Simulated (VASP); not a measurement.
Al2Cu, 6 atoms in the cell. Symmetry: Cmmm, No. 65, orthorhombic system. The conventional cell has a = 5.703 Å, b = 8.176 Å, c = 4.088 Å, α = 90.00°, β = 90.00°, γ = 90.00°. Within 3.3 Å of Al (site symmetry mmm) lie 4 Cu at 2.51 Å and 6 Al at 2.85 to 2.98 Å. Al (site symmetry mmm) has 4 Cu at 2.47 Å and 6 Al at 2.80 to 2.85 Å within 3.3 Å. Within 3.1 Å of Al (site symmetry m2m) lie 4 Cu at 2.37 to 2.61 Å and 6 Al at 2.80 to 2.98 Å. Within 3.1 Å of Cu (site symmetry 2mm) lie 8 Al at 2.37 to 2.61 Å and 2 Cu at 2.78 to 2.92 Å.  This cell differs from its parent crystal: atoms displaced along a vibrational mode.

* Program: VASP 6.6.1
* Task: single point
* Functional: r2SCAN
* Potentials or basis: VASP PAW PBE potentials, release 64 (Al, Cu)
* Cutoff: 520 eV
* k mesh: 12 × 10 × 10
* Occupations: gaussian, width 0.15 eV
* Spin: no spin polarisation
* Dipole correction: no
* Further INCAR settings: ALGO = Normal; EDIFF = 1e-07; NBANDS = 26

Potentials or basis: VASP PAW PBE potentials, release 64 (Al, Cu).

Command:

```bash
$ cat potpaw_PBE.64/Al/POTCAR potpaw_PBE.64/Cu/POTCAR > POTCAR
$ cp INCAR.step1 INCAR
$ mpirun -np 1 vasp_std > vasp.out
$ cp INCAR.step2 INCAR
$ mpirun -np 1 vasp_std > vasp.out
```

Hardware: 1 thread of Intel(R) Xeon(R) 6975P-C (Granite Rapids) (shared host).

How long does it take, and how much memory?

Run time: 18 min on 1 thread of Intel(R) Xeon(R) 6975P-C (Granite Rapids), on a shared host, peak memory 0.56 GiB. Counts: k points 217.
